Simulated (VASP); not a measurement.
# Nb2PdSe5 (P31m) in VASP: single point with PBE

Aim: the single point of Nb2PdSe5 with PBE.

Program: VASP 6.6.1. These are calculated values, not measurements. Logs are shortened: lines on timing, memory, paths and dates and some standing lists are left out, and cuts for length are marked.

## (1) The cell of the first run

The structure is trigonal, space group P31m (No. 157). The conventional cell has a = 6.886 Å, b = 6.886 Å, c = 7.062 Å, α = 90.00°, β = 90.00°, γ = 120.00°. Nb (site symmetry 3) has 4 Se at 2.29 to 2.51 Å within 3.0 Å. Pd (site symmetry 3m) has 3 Se at 2.47 Å within 3.3 Å. Se (site symmetry 3) has 1 Nb at 2.29 Å within 3.0 Å. Se (site symmetry m) has 1 Pd at 2.47 Å and 2 Nb at 2.51 Å within 3.3 Å.

## (2) Single point, PBE

The input, INCAR:

```
PREC = Accurate ; ENCUT = 520
EDIFF = 1E-6 ; ISMEAR = 0
SIGMA = 0.1 ; LREAL = F
LASPH = T ; NELM = 60
ALGO = Normal ; ISIF = 2
LWAVE = F ; LCHARG = F
GGA = PE ; NBANDS = 43
```

The input, KPOINTS:

```
regular mesh
0
Gamma
  3 3 2
```

The input, POSCAR:

```
Nb2PdSe5
1.0
    6.8862179627      0.0000000000      0.0000000000
   -3.4431089813      5.9636396917      0.0000000000
    0.0000000000      0.0000000000      7.0619865284
Nb Pd Se
2 1 5
Direct
    0.3333333333      0.6666666667      0.7566969098
    0.6666666667      0.3333333333      0.7566969098
    0.0000000000      0.0000000000      0.7871464725
    0.3333333333      0.6666666667      0.4328476768
    0.6666666667      0.3333333333      0.4328476768
    0.3376949475      1.0000000000      0.9034948281
    0.0000000000      0.3376949475      0.9034948281
    0.6623050525      0.6623050525      0.9034948281
```

Potentials or basis: VASP PAW PBE potentials, release 64 (Nb_sv, Pd, Se).

Run with:

```console
$ cat potpaw_PBE.64/Nb_sv/POTCAR potpaw_PBE.64/Pd/POTCAR potpaw_PBE.64/Se/POTCAR > POTCAR
$ mpirun -np 1 vasp_std > vasp.out
```

OUTCAR:

```text
PREC = Accurate
   ENCUT = 520
   EDIFF = 1E-6
   ISMEAR = 0
   LREAL = F
   LASPH = T
   NELM = 60
   ISIF = 2
   GGA = PE

 ion  position               nearest neighbor table
   1  0.333  0.667  0.757-   4 2.29   6 2.51   7 2.51   8 2.51
   2  0.667  0.333  0.757-   5 2.29   7 2.51   6 2.51   8 2.51
   3  0.000  0.000  0.787-   7 2.47   6 2.47   8 2.47
   4  0.333  0.667  0.433-   1 2.29
   5  0.667  0.333  0.433-   2 2.29
   6  0.338  0.000  0.903-   3 2.47   1 2.51   2 2.51
   7  0.000  0.338  0.903-   3 2.47   2 2.51   1 2.51
   8  0.662  0.662  0.903-   3 2.47   2 2.51   1 2.51

  LATTYP: Found a hexagonal cell.
 ALAT       =     6.8862179627
 C/A-ratio  =     1.0255246881

  Lattice vectors:

 A1 = (   6.8862179627,   0.0000000000,   0.0000000000)
 A2 = (  -3.4431089813,   5.9636396917,   0.0000000000)
 A3 = (   0.0000000000,   0.0000000000,   7.0619865284)

Analysis of symmetry for initial positions (statically):
=====================================================================
 Subroutine PRICEL returns:
 Original cell was already a primitive cell.

 Routine SETGRP: Setting up the symmetry group for a
 hexagonal supercell.

 Subroutine GETGRP returns: Found  6 space group operations
 (whereof  6 operations were pure point group operations)
 out of a pool of 24 trial point group operations.

The static configuration has the point symmetry C_3v.

Analysis of symmetry for dynamics (positions and initial velocities):
=====================================================================
 Subroutine PRICEL returns:
 Original cell was already a primitive cell.

 Routine SETGRP: Setting up the symmetry group for a
 hexagonal supercell.

 Subroutine GETGRP returns: Found  6 space group operations
 (whereof  6 operations were pure point group operations)
 out of a pool of 24 trial point group operations.

The dynamic configuration has the point symmetry C_3v.

 Subroutine INISYM returns: Found  6 space group operations
 (whereof  6 operations are pure point group operations),
 and found     1 'primitive' translations

----------------------------------------------------------------------------------------

                                     Primitive cell

  volume of cell :     290.0141

  direct lattice vectors                    reciprocal lattice vectors
     6.886217963  0.000000000  0.000000000     0.145217593  0.083841417  0.000000000
    -3.443108981  5.963639692  0.000000000     0.000000000  0.167682833  0.000000000
     0.000000000  0.000000000  7.061986528     0.000000000  0.000000000  0.141603215

  length of vectors
     6.886217963  6.886217963  7.061986528     0.167682833  0.167682833  0.141603215

  position of ions in fractional coordinates (direct lattice)
     0.333333333  0.666666667  0.756696910
     0.666666667  0.333333333  0.756696910
     0.000000000  0.000000000  0.787146472
     0.333333333  0.666666667  0.432847677
     0.666666667  0.333333333  0.432847677
     0.337694947  0.000000000  0.903494828
     0.000000000  0.337694947  0.903494828
     0.662305053  0.662305053  0.903494828

  ion indices of the primitive-cell ions
   primitive index   ion index
                 1           1
                 2           2
                 3           3
                 4           4
                 5           5
                 6           6
                 7           7
                 8           8

----------------------------------------------------------------------------------------

 KPOINTS: regular mesh

Automatic generation of k-mesh.
 Grid dimensions read from file:
 generate k-points for:    3    3    2

 Generating k-lattice:

  Cartesian coordinates                     Fractional coordinates (reciprocal lattice)
     0.048405864  0.027947139  0.000000000     0.333333333  0.000000000  0.000000000
     0.000000000  0.055894278  0.000000000     0.000000000  0.333333333  0.000000000
     0.000000000  0.000000000  0.070801608     0.000000000  0.000000000  0.500000000

  Length of vectors
     0.055894278  0.055894278  0.070801608

  Shift w.r.t. Gamma in fractional coordinates (k-lattice)
     0.000000000  0.000000000  0.000000000

 Subroutine IBZKPT returns following result:
 ===========================================

 Found      6 irreducible k-points:

 Following reciprocal coordinates:
            Coordinates               Weight
  0.000000  0.000000  0.000000      1.000000
  0.333333 -0.000000  0.000000      6.000000
  0.333333  0.333333  0.000000      2.000000
  0.000000  0.000000  0.500000      1.000000
  0.333333 -0.000000  0.500000      6.000000
  0.333333  0.333333  0.500000      2.000000
   k-points           NKPTS =      6   k-points in BZ     NKDIM =      6   number of bands    NBANDS=     43
   number of dos      NEDOS =    301   number of ions     NIONS =      8
   total plane-waves  NPLWV = 157464
   dimension x,y,z NGX =    54 NGY =   54 NGZ =   54
   dimension x,y,z NGXF=   108 NGYF=  108 NGZF=  108
   ions per type =               2   1   5
   NGX,Y,Z   is equivalent  to a cutoff of  13.04, 13.04, 12.71 a.u.
   NGXF,Y,Z  is equivalent  to a cutoff of  26.07, 26.07, 25.42 a.u.
 SYSTEM =  unknown system
   PREC   = accura    normal or accurate (medium, high low for compatibility)
   ISTART =      0    job   : 0-new  1-cont  2-samecut
   ICHARG =      2    charge: 1-file 2-atom 10-const
   ISPIN  =      1    spin polarized calculation?
   LNONCOLLINEAR =      F non collinear calculations
   LSORBIT =      F    spin-orbit coupling
   LASPH  =      T    aspherical Exc in radial PAW
   ENCUT  =  520.0 eV  38.22 Ry    6.18 a.u.  12.80 12.80 13.13*2*pi/ulx,y,z
   NELM   =     60;   NELMIN=  2; NELMDL= -5     # of ELM steps
   EDIFF  = 0.1E-05   stopping-criterion for ELM
   LREAL  =      F    real-space projection
   EDIFFG = 0.1E-04   stopping-criterion for IOM
   NSW    =      0    number of steps for IOM
   IBRION =     -1    ionic relax: 0-MD 1-quasi-New 2-CG
   NFREE  =      0    steps in history (QN), initial steepest desc. (CG)
   ISIF   =      2    stress and relaxation
   ISYM   =      2    0-nonsym 1-usesym 2-fastsym
   POTIM  = 0.5000    time-step for ionic-motion
   TEBEG  =    0.0;   TEEND  =   0.0 temperature during run
   PSTRESS=    0.0 pullay stress
   NELECT =      66.0000    total number of electrons
   NUPDOWN=      -1.0000    fix difference up-down
   EMIN   =  10.00;   EMAX   =-10.00  energy-range for DOS
   EFERMI =   0.00;   METHOD = LEGACY
   ISMEAR =     0;   SIGMA  =   0.10  broadening in eV -4-tet -1-fermi 0-gaus
   EFERMI_NEDOS =   21; number of points for ismear=-14 and -15
   IALGO  =     38    algorithm
   IMIX   =      4    mixing-type and parameters
     AMIX     =   0.40;   BMIX     =  1.00
     AMIX_MAG =   1.60;   BMIX_MAG =  1.00
  volume/ion in A,a.u.               =      36.25       244.64
  Fermi-wavevector in a.u.,A,eV,Ry     =   0.999501  1.888783 13.592244  0.999002
  Thomas-Fermi vector in A             =   2.131795
   LORBIT       =      0    0 simple, 1 ext, 2 COOP (PROOUT), +10 PAW based schemes
   GGA     = PE    functional components
   LHFCALC =     F    Hartree Fock is set to
   AEXX    =    0.0000 exact exchange contribution
   IVDW    =     0    specifies the selected vdW correction
   LEPSILON=     F    determine dielectric tensor
   LRPA    =     F    only Hartree local field effects (RPA)
 non-spin polarized calculation
 Gauss-broadening in eV      SIGMA  =   0.10
  energy-cutoff  :      520.00
  volume of cell :      290.01
 maximum number of plane-waves:      7848
 NGX is ok and might be reduce to    54

 number of electron      66.0000007 magnetization

 Free energy of the ion-electron system (eV)
  ---------------------------------------------------
  ext. energy  EPLUGINS =         0.00000000
  ---------------------------------------------------
  free energy    TOTEN  =       -45.97921613 eV

  energy without entropy =      -45.97921613  energy(sigma->0) =      -45.97921613

 E-fermi :   1.3849     XC(G=0):  -7.5501

 val. band max:        0.9315451889   @ k =   0.3333   0.3333   0.5000
 cond. band min:       1.9007356680   @ k =   0.3333   0.3333   0.5000
 fundamental gap:      0.9691904791
 Fermi energy:         1.3848945134

 k-point     1 :       0.0000    0.0000    0.0000
  band No.  band energies     occupation
      1     -54.1673      2.00000
      2     -54.1647      2.00000
      3     -30.2971      2.00000
      4     -30.2971      2.00000
      5     -30.2618      2.00000
      6     -30.2618      2.00000
[... 35 lines left out ...]
     42       4.1899      0.00000
     43       4.9146      0.00000

 k-point     2 :       0.3333   -0.0000    0.0000
  band No.  band energies     occupation
      1     -54.1668      2.00000
      2     -54.1652      2.00000
      3     -30.2988      2.00000
      4     -30.2911      2.00000
      5     -30.2693      2.00000
      6     -30.2602      2.00000
[... 35 lines left out ...]
     42       4.4388      0.00000
     43       4.6394      0.00000

 k-point     3 :       0.3333    0.3333    0.0000
  band No.  band energies     occupation
      1     -54.1660      2.00000
      2     -54.1660      2.00000
      3     -30.3004      2.00000
      4     -30.2803      2.00000
      5     -30.2803      2.00000
      6     -30.2586      2.00000
[... 35 lines left out ...]
     42       4.1447      0.00000
     43       5.0029      0.00000

 k-point     4 :       0.0000    0.0000    0.5000
  band No.  band energies     occupation
      1     -54.1673      2.00000
      2     -54.1647      2.00000
      3     -30.2971      2.00000
      4     -30.2971      2.00000
      5     -30.2618      2.00000
      6     -30.2618      2.00000
[... 35 lines left out ...]
     42       4.5211      0.00000
     43       4.9028      0.00000

 k-point     5 :       0.3333   -0.0000    0.5000
  band No.  band energies     occupation
      1     -54.1668      2.00000
      2     -54.1652      2.00000
      3     -30.2987      2.00000
      4     -30.2911      2.00000
      5     -30.2693      2.00000
      6     -30.2602      2.00000
[... 35 lines left out ...]
     42       4.3707      0.00000
     43       4.5896      0.00000

 k-point     6 :       0.3333    0.3333    0.5000
  band No.  band energies     occupation
      1     -54.1660      2.00000
      2     -54.1660      2.00000
      3     -30.3004      2.00000
      4     -30.2803      2.00000
      5     -30.2803      2.00000
      6     -30.2586      2.00000
[... 35 lines left out ...]
     42       4.2174      0.00000
     43       4.7519      0.00000

------------------------ aborting loop because EDIFF is reached ----------------------------------------

  FORCE on cell =-STRESS in cart. coord.  units (eV):
  Direction    XX          YY          ZZ          XY          YZ          ZX
  --------------------------------------------------------------------------------------
  -------------------------------------------------------------------------------------
  Total       -0.0669629     -0.0669629     -0.0394745     -0.0000000      0.0000000      0.0000000
  in kB       -0.3699351     -0.3699351     -0.2180761     -0.0000000      0.0000000      0.0000000
  external PRESSURE =      -0.3193154 kB  Pullay stress =       0.0000000 kB

 VOLUME and BASIS-vectors are now :
 -----------------------------------------------------------------------------
  energy-cutoff  :      520.00
  volume of cell :      290.01
      direct lattice vectors                 reciprocal lattice vectors
     6.886217963  0.000000000  0.000000000     0.145217593  0.083841417  0.000000000
    -3.443108981  5.963639692  0.000000000     0.000000000  0.167682833  0.000000000
     0.000000000  0.000000000  7.061986528     0.000000000  0.000000000  0.141603215

 POSITION                                       TOTAL-FORCE (eV/Angst)
 -----------------------------------------------------------------------------------
     -0.00000      3.97576      5.34378        -0.000000      0.000000     -0.001200
      3.44311      1.98788      5.34378        -0.000000     -0.000000     -0.001200
      0.00000      0.00000      5.55882        -0.000000      0.000000      0.020945
     -0.00000      3.97576      3.05676        -0.000000      0.000000      0.006026
      3.44311      1.98788      3.05676        -0.000000     -0.000000      0.006026
      2.32544      0.00000      6.38047        -0.021486     -0.000000     -0.010199
     -1.16272      2.01389      6.38047         0.010743     -0.018608     -0.010199
      2.28039      3.94975      6.38047         0.010743      0.018608     -0.010199
 -----------------------------------------------------------------------------------
    total drift:                                0.000001      0.000002      0.003488

  FREE ENERGIE OF THE ION-ELECTRON SYSTEM (eV)
  ---------------------------------------------------
  free  energy   TOTEN  =       -45.9792161327 eV

  energy  without entropy=      -45.9792161327  energy(sigma->0) =      -45.97921613
```

Run time: 5.2 min. Hardware: 1 thread of Intel Xeon 8259CL, shared host; peak memory 0.45 GiB.

What came out:

```
Free energy            : -45.9792 eV
Pressure               : 0.0 GPa
Largest force          : 0.024 eV/Å
Band gap on the k mesh : 0.97 eV
```

Forces in eV/Å, atoms in the order of the input:
```
Nb   0.000  0.000 -0.001
Nb   0.000  0.000 -0.001
Pd   0.000  0.000  0.021
Se   0.000  0.000  0.006
Se   0.000  0.000  0.006
Se  -0.021  0.000 -0.010
Se   0.011 -0.019 -0.010
Se   0.011  0.019 -0.010
```

Caveat: the k points lie up to 0.44 Å⁻¹ apart. A k mesh can miss the band edges.
